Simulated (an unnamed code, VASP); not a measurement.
InSb in VASP and in the unnamed code

```
In Sb
1.0
     0.00000    3.32000    3.32000
     3.32000    0.00000    3.32000
     3.32000    3.32000    0.00000
In Sb
1 1
Direct
  0.00522 0.00522 0.00522
  0.25000 0.25000 0.25000
```

Alike in both runs: task single point; functional PBE; k mesh 4 × 4 × 4; occupations fermi-dirac, width 0.05 eV; no spin polarisation.

|  | VASP | unnamed code |
| --- | --- | --- |
| version | VASP 6.6.1 | unnamed-code development build |
| potentials or method | VASP PAW PBE potentials, release 64 (In_d, Sb) | plane waves, PAW datasets (generated hard set |
| plane-wave cutoff (eV) | 520 | 700 |
| valence electrons in the cell | 18 | 44 |

The unnamed code gave:

- rms of the force components (eV/Å): 0.209

Problem. Which values does VASP return?

Solution. rms of the force components (eV/Å): 0.210.

Atom by atom the forces differ by 0.001 eV/Å (rms over components). The functional is the same, so the differences come from potentials, cutoffs and numerics. VASP's potentials hold 18 valence electrons a cell and the unnamed code's 44, so a difference there can come from the potentials and not from the codes. The unnamed code's warnings: cutoff auto derived.

The k mesh is coarse, so the values compare programs but aren't converged. Spin-orbit coupling is off throughout.

Wall times: unnamed code, 5.3 s on one thread (processor not recorded). The hosts were shared with other jobs, which can slow a run.
